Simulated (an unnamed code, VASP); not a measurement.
# Hg: VASP beside the unnamed code

```xyz
1
Lattice="0.0000 2.4508 2.4508 2.4508 0.0000 2.4508 2.4508 2.4508 0.0000" Properties=species:S:1:pos:R:3 pbc="T T T"
Hg    0.0000    0.0000    0.0000
```

Alike in both runs: functional PBE; k mesh 6 × 6 × 6; occupations fermi-dirac, width 0.0143 eV; no spin polarisation.

The unnamed code relaxed the structure, and its values are those at the end. VASP's run is a single point on that final structure, the one shown.

|  | VASP | unnamed code |
| --- | --- | --- |
| version | VASP 6.6.1 | unnamed code |
| potentials or method | VASP PAW PBE potentials, release 64 (Hg) | PAW plane waves |
| plane-wave cutoff (eV) | 500 | 420 |
| valence electrons in the cell | 12 | 20 |

|  | VASP | unnamed code | unnamed code less VASP |
| --- | --- | --- | --- |
| gap on the k mesh at the Fermi level (eV) | none | none | - |
| pressure (GPa) | 0.1 | 0.0 | -0.08 |

A gap of «none» marks a metal or a gap that the smearing closes. The functional is the same, so the differences come from potentials, cutoffs and numerics. VASP's potentials hold 12 valence electrons a cell and the unnamed code's 20, so a difference there can come from the potentials and not from the codes.

The k mesh is coarse, so the values compare programs but aren't converged. Spin-orbit coupling is off throughout.

How long it took:

|  | VASP | unnamed code |
| --- | --- | --- |
| wall time | not given | 3.3 s |
| run on | 1 core | 1 thread |
| processor | Intel Xeon 8259CL | Arm Neoverse V2 |
| launch command | `mpirun -np 1 vasp_std > vasp.out` | `dft run input.yaml --threads 1 --pin off --max-ram 2560MiB --backend cpu --events-out ev --progress --plain --runs-dir out` |

Each time is that of a single run on a host shared with other jobs, which can slow it. The unnamed code's time covers its whole relaxation, of 7 steps. The unnamed code was a development build. These times show the scale of the cost.
